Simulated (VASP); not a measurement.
# Rh (Fm-3m) in VASP: notebook

The runs below take Rh through single point, with PBE.

Everything below comes from runs of VASP 6.6.1. Logs are shortened: lines on timing, memory, paths and dates and some standing lists are left out, and cuts for length are marked.

## Step 1: The cell of the first run

Symmetry: Fm-3m, No. 225, cubic system. The conventional cell has a = 3.748 Å, b = 3.748 Å, c = 3.748 Å, α = 90.00°, β = 90.00°, γ = 90.00°. Rh (site symmetry m-3m) has 12 Rh at 2.65 Å within 3.5 Å.

## Step 2: Single point, PBE

Contents of INCAR:

```
SYSTEM = Rh
ALGO = Normal ; EDIFF = 1E-6
ENCUT = 500 ; GGA = PE
GGA_COMPAT = .False. ; ISIF = 2
ISMEAR = -1 ; LASPH = .True.
LCHARG = .False. ; LREAL = .False.
LWAVE = .False. ; NBANDS = 14
NELM = 120 ; PREC = Accurate
SIGMA = 0.1
```

Contents of KPOINTS:

```
k-points
0
Gamma
  14 14 14
  0 0 0
```

Contents of POSCAR:

```
Rh
1.0
    0.0000000000      1.8741624549      1.8741624549
    1.8741624549      0.0000000000      1.8741624549
    1.8741624549      1.8741624549      0.0000000000
Rh
1
Direct
    0.0000000000      0.0000000000      0.0000000000
```

Potentials or basis: VASP PAW PBE potentials, release 64 (Rh_pv).

Command:

```bash
cat potpaw_PBE.64/Rh_pv/POTCAR > POTCAR
mpirun -np 1 vasp_std > vasp.out
```

OUTCAR:

```text
SYSTEM = Rh
   EDIFF = 1E-6
   ENCUT = 500
   GGA = PE
   ISIF = 2
   ISMEAR = -1
   LASPH = .True.
   LREAL = .False.
   NELM = 120
   PREC = Accurate

 ion  position               nearest neighbor table
   1  0.000  0.000  0.000-

  LATTYP: Found a face centered cubic cell.
 ALAT       =     3.7483249098

  Lattice vectors:

 A1 = (   0.0000000000,   1.8741624549,   1.8741624549)
 A2 = (   1.8741624549,   0.0000000000,   1.8741624549)
 A3 = (   1.8741624549,   1.8741624549,   0.0000000000)

Analysis of symmetry for initial positions (statically):
=====================================================================
 Subroutine PRICEL returns:
 Original cell was already a primitive cell.

 Routine SETGRP: Setting up the symmetry group for a
 face centered cubic supercell.

 Subroutine GETGRP returns: Found 48 space group operations
 (whereof 48 operations were pure point group operations)
 out of a pool of 48 trial point group operations.

The static configuration has the point symmetry O_h .

Analysis of symmetry for dynamics (positions and initial velocities):
=====================================================================
 Subroutine PRICEL returns:
 Original cell was already a primitive cell.

 Routine SETGRP: Setting up the symmetry group for a
 face centered cubic supercell.

 Subroutine GETGRP returns: Found 48 space group operations
 (whereof 48 operations were pure point group operations)
 out of a pool of 48 trial point group operations.

The dynamic configuration has the point symmetry O_h .

 Subroutine INISYM returns: Found 48 space group operations
 (whereof 48 operations are pure point group operations),
 and found     1 'primitive' translations

----------------------------------------------------------------------------------------

                                     Primitive cell

  volume of cell :      13.1659

  direct lattice vectors                    reciprocal lattice vectors
     0.000000000  1.874162455  1.874162455    -0.266785837  0.266785837  0.266785837
     1.874162455  0.000000000  1.874162455     0.266785837 -0.266785837  0.266785837
     1.874162455  1.874162455  0.000000000     0.266785837  0.266785837 -0.266785837

  length of vectors
     2.650465962  2.650465962  2.650465962     0.462086625  0.462086625  0.462086625

  position of ions in fractional coordinates (direct lattice)
     0.000000000  0.000000000  0.000000000

  ion indices of the primitive-cell ions
   primitive index   ion index
                 1           1

----------------------------------------------------------------------------------------

 KPOINTS: k-points

Automatic generation of k-mesh.
 Grid dimensions read from file:
 generate k-points for:   14   14   14

 Generating k-lattice:

  Cartesian coordinates                     Fractional coordinates (reciprocal lattice)
    -0.019056131  0.019056131  0.019056131     0.071428571  0.000000000  0.000000000
     0.019056131 -0.019056131  0.019056131     0.000000000  0.071428571  0.000000000
     0.019056131  0.019056131 -0.019056131     0.000000000  0.000000000  0.071428571

  Length of vectors
     0.033006188  0.033006188  0.033006188

  Shift w.r.t. Gamma in fractional coordinates (k-lattice)
     0.000000000  0.000000000  0.000000000

 Subroutine IBZKPT returns following result:
 ===========================================

 Found    104 irreducible k-points:

 Following reciprocal coordinates:
            Coordinates               Weight
  0.000000  0.000000  0.000000      1.000000
  0.071429  0.000000  0.000000      8.000000
  0.142857  0.000000  0.000000      8.000000
  0.214286  0.000000  0.000000      8.000000
  0.285714  0.000000  0.000000      8.000000
  0.357143  0.000000  0.000000      8.000000
[... 16 lines left out ...]
  0.214286  0.142857  0.000000     24.000000
  0.285714  0.142857  0.000000     24.000000
 [... further k-points ...]
   k-points           NKPTS =    104   k-points in BZ     NKDIM =    104   number of bands    NBANDS=     14
   number of dos      NEDOS =    301   number of ions     NIONS =      1
   total plane-waves  NPLWV =   8000
   dimension x,y,z NGX =    20 NGY =   20 NGZ =   20
   dimension x,y,z NGXF=    40 NGYF=   40 NGZF=   40
   ions per type =               1
   NGX,Y,Z   is equivalent  to a cutoff of  12.54, 12.54, 12.54 a.u.
   NGXF,Y,Z  is equivalent  to a cutoff of  25.09, 25.09, 25.09 a.u.
 SYSTEM =  Rh
   PREC   = accura    normal or accurate (medium, high low for compatibility)
   ISTART =      0    job   : 0-new  1-cont  2-samecut
   ICHARG =      2    charge: 1-file 2-atom 10-const
   ISPIN  =      1    spin polarized calculation?
   LNONCOLLINEAR =      F non collinear calculations
   LSORBIT =      F    spin-orbit coupling
   LASPH  =      T    aspherical Exc in radial PAW
   ENCUT  =  500.0 eV  36.75 Ry    6.06 a.u.   4.83  4.83  4.83*2*pi/ulx,y,z
   NELM   =    120;   NELMIN=  2; NELMDL= -5     # of ELM steps
   EDIFF  = 0.1E-05   stopping-criterion for ELM
   LREAL  =      F    real-space projection
   EDIFFG = 0.1E-04   stopping-criterion for IOM
   NSW    =      0    number of steps for IOM
   IBRION =     -1    ionic relax: 0-MD 1-quasi-New 2-CG
   NFREE  =      0    steps in history (QN), initial steepest desc. (CG)
   ISIF   =      2    stress and relaxation
   ISYM   =      2    0-nonsym 1-usesym 2-fastsym
   POTIM  = 0.5000    time-step for ionic-motion
   TEBEG  =    0.0;   TEEND  =   0.0 temperature during run
   PSTRESS=    0.0 pullay stress
   NELECT =      15.0000    total number of electrons
   NUPDOWN=      -1.0000    fix difference up-down
   EMIN   =  10.00;   EMAX   =-10.00  energy-range for DOS
   EFERMI =   0.00;   METHOD = LEGACY
   ISMEAR =    -1;   SIGMA  =   0.10  broadening in eV -4-tet -1-fermi 0-gaus
   EFERMI_NEDOS =   21; number of points for ismear=-14 and -15
   IALGO  =     38    algorithm
   IMIX   =      4    mixing-type and parameters
     AMIX     =   0.40;   BMIX     =  1.00
     AMIX_MAG =   1.60;   BMIX_MAG =  1.00
  volume/ion in A,a.u.               =      13.17        88.85
  Fermi-wavevector in a.u.,A,eV,Ry     =   1.709837  3.231123 39.777207  2.923542
  Thomas-Fermi vector in A             =   2.788247
   LORBIT       =      0    0 simple, 1 ext, 2 COOP (PROOUT), +10 PAW based schemes
   GGA     = PE    functional components
   LHFCALC =     F    Hartree Fock is set to
   AEXX    =    0.0000 exact exchange contribution
   IVDW    =     0    specifies the selected vdW correction
   LEPSILON=     F    determine dielectric tensor
   LRPA    =     F    only Hartree local field effects (RPA)
 non-spin polarized calculation
  energy-cutoff  :      500.00
  volume of cell :       13.17
 maximum number of plane-waves:       342
   NGX =  9   NGY =  9   NGZ =  9

 number of electron      15.0000000 magnetization

 Free energy of the ion-electron system (eV)
  ---------------------------------------------------
  ext. energy  EPLUGINS =         0.00000000
  ---------------------------------------------------
  free energy    TOTEN  =        -7.22663485 eV

  energy without entropy =       -7.18720166  energy(sigma->0) =       -7.20691825

 E-fermi :  12.7117     XC(G=0): -14.3118

 val. band max:       12.7065756230   @ k =   0.3571   0.0714   0.0000
 cond. band min:      12.7192937679   @ k =   0.4286   0.2857   0.0714
 fundamental gap:      0.0127181448
 Fermi energy:        12.7117148077

 k-point     1 :       0.0000    0.0000    0.0000
  band No.  band energies     occupation
      1     -33.7270      2.00000
      2     -33.7270      2.00000
      3     -33.7270      2.00000
      4       4.4362      2.00000
      5       9.4327      2.00000
      6       9.4327      2.00000
      7       9.4327      2.00000
      8      11.6669      1.99994
      9      11.6669      1.99994
     10      28.6728      0.00000
     11      33.1427      0.00000
     12      34.3822      0.00000
     13      34.3822      0.00000
     14      34.3822      0.00000

 k-point     2 :       0.0714    0.0000    0.0000
  band No.  band energies     occupation
      1     -33.7707      2.00000
      2     -33.7328      2.00000
      3     -33.7328      2.00000
      4       4.6498      2.00000
      5       9.3361      2.00000
      6       9.5169      2.00000
      7       9.5169      2.00000
      8      11.6190      1.99996
      9      11.6190      1.99996
     10      28.9936      0.00000
     11      33.1365      0.00000
     12      33.2995      0.00000
     13      34.7050      0.00000
     14      34.7050      0.00000

 k-point     3 :       0.1429    0.0000    0.0000
  band No.  band energies     occupation
      1     -33.8923      2.00000
      2     -33.7491      2.00000
      3     -33.7491      2.00000
      4       5.2376      2.00000
      5       9.1316      2.00000
      6       9.7122      2.00000
      7       9.7122      2.00000
      8      11.5462      1.99998
      9      11.5462      1.99998
     10      29.7868      0.00000
     11      31.2863      0.00000
     12      33.1443      0.00000
     13      35.6240      0.00000
     14      35.6240      0.00000
[... 324 lines left out ...]
 k-point    23 :       0.2143    0.1429    0.0000
  band No.  band energies     occupation
      1     -33.9997      2.00000
      2     -33.8156      2.00000
      3     -33.8086      2.00000
      4       6.1126      2.00000
      5       8.4336      2.00000
      6      10.1377      2.00000
      7      10.2958      2.00000
      8      10.9553      2.00000
      9      12.1117      1.99506
     10      30.9692      0.00000
     11      31.2230      0.00000
     12      33.1437      0.00000
     13      34.1432      0.00000
     14      34.6588      0.00000

 k-point    24 :       0.2857    0.1429    0.0000
  band No.  band energies     occupation
      1     -34.1543      2.00000
      2     -33.8448      2.00000
      3     -33.8357      2.00000
      4       6.7445      2.00000
      5       8.3607      2.00000
      6       9.7956      2.00000
      7      10.3996      2.00000
      8      11.7461      1.99987
      9      12.4422      1.87344
     10      29.0346      0.00000
     11      31.3707      0.00000
     12      33.1429      0.00000
     13      33.9146      0.00000
     14      35.0481      0.00000

 [... further k-points ...]

------------------------ aborting loop because EDIFF is reached ----------------------------------------

  FORCE on cell =-STRESS in cart. coord.  units (eV):
  Direction    XX          YY          ZZ          XY          YZ          ZX
  --------------------------------------------------------------------------------------
  -------------------------------------------------------------------------------------
  Total        1.6536043      1.6536043      1.6536043      0.0000000      0.0000000     -0.0000000
  in kB      201.2289534    201.2289534    201.2289534      0.0000000      0.0000000     -0.0000000
  external PRESSURE =     201.2289534 kB  Pullay stress =       0.0000000 kB

 VOLUME and BASIS-vectors are now :
 -----------------------------------------------------------------------------
  energy-cutoff  :      500.00
  volume of cell :       13.17
      direct lattice vectors                 reciprocal lattice vectors
     0.000000000  1.874162455  1.874162455    -0.266785837  0.266785837  0.266785837
     1.874162455  0.000000000  1.874162455     0.266785837 -0.266785837  0.266785837
     1.874162455  1.874162455  0.000000000     0.266785837  0.266785837 -0.266785837

 POSITION                                       TOTAL-FORCE (eV/Angst)
 -----------------------------------------------------------------------------------
      0.00000      0.00000      0.00000        -0.000000     -0.000000      0.000000
 -----------------------------------------------------------------------------------
    total drift:                               -0.000000     -0.000000     -0.000000

  FREE ENERGIE OF THE ION-ELECTRON SYSTEM (eV)
  ---------------------------------------------------
  free  energy   TOTEN  =        -7.2266348504 eV

  energy  without entropy=       -7.1872016577  energy(sigma->0) =       -7.20691825
```

Wall time 13 s (1 thread of AMD EPYC 7R43 (Zen 3), shared host); peak memory 0.1 GiB.

Results:

| Property | Result |
| --- | --- |
| Free energy | -7.2266 eV |
| Pressure | 20.1 GPa |
| Band gap on the k mesh | zero (an odd number of electrons rules out a gap without spin polarisation) |

Levels at points of the mesh, in eV from the Fermi level:
```
           k point  band 3  band 4  band 5  band 6  band 7  band 8  band 9  band 10  band 11  band 12
(0.00, 0.00, 0.00)  -46.44   -8.28   -3.28   -3.28   -3.28   -1.04   -1.04    15.96    20.43    21.67
(0.50, 0.00, 0.00)  -46.56   -6.48   -3.37   -3.37    0.63    0.63    0.69     9.11    15.48    20.43
(0.50, 0.50, 0.00)  -46.75   -6.73   -6.34    0.60    1.08    1.08    3.33    12.85    13.59    13.59
```

Caveat: the cell stands under pressure.

## Step 3: Single point, PBE

This run uses another cell than the first one, of 13.57 Å³/atom.

Contents of INCAR:

```
PREC = Accurate
ENCUT = 500
EDIFF = 1E-6
ISMEAR = -1
SIGMA = 0.1
LREAL = False
LASPH = True
NELM = 120
ALGO = Normal
ISIF = 2
LWAVE = False
LCHARG = False
GGA = PE
NBANDS = 14
GGA_COMPAT = False
```

Contents of KPOINTS:

```
Automatic mesh
0
Gamma
  14 14 14
```

Contents of POSCAR:

```
Rh
1.0
    0.0000000000      1.8933528151      1.8933528151
    1.8933528151      0.0000000000      1.8933528151
    1.8933528151      1.8933528151      0.0000000000
Rh
1
Direct
    0.0000000000      0.0000000000      0.0000000000
```

Potentials or basis: VASP PAW PBE potentials, release 64 (Rh_pv).

Command:

```bash
cat potpaw_PBE.64/Rh_pv/POTCAR > POTCAR
mpirun -np 1 vasp_std > vasp.out
```

It took 13 s on 1 thread of AMD EPYC 7R43 (Zen 3), shared host; peak memory 0.1 GiB.

Results (log left out):

* Free energy: -7.2649 eV
* Pressure: 10.1 GPa
* Band gap on the k mesh: zero (an odd number of electrons rules out a gap without spin polarisation)

Levels at points of the mesh, in eV from the Fermi level:
| k point | band 4 | band 5 | band 6 | band 7 | band 8 | band 9 | band 10 | band 11 |
| --- | --- | --- | --- | --- | --- | --- | --- | --- |
| (0.00, 0.00, 0.00) | -8.05 | -3.13 | -3.13 | -3.13 | -1.00 | -1.00 | 15.99 | 20.52 |
| (0.50, 0.00, 0.00) | -6.22 | -3.21 | -3.21 | 0.60 | 0.60 | 0.72 | 8.78 | 15.50 |
| (0.50, 0.50, 0.00) | -6.43 | -6.05 | 0.57 | 1.02 | 1.02 | 3.29 | 12.45 | 13.41 |

Caveat: the cell stands under pressure.
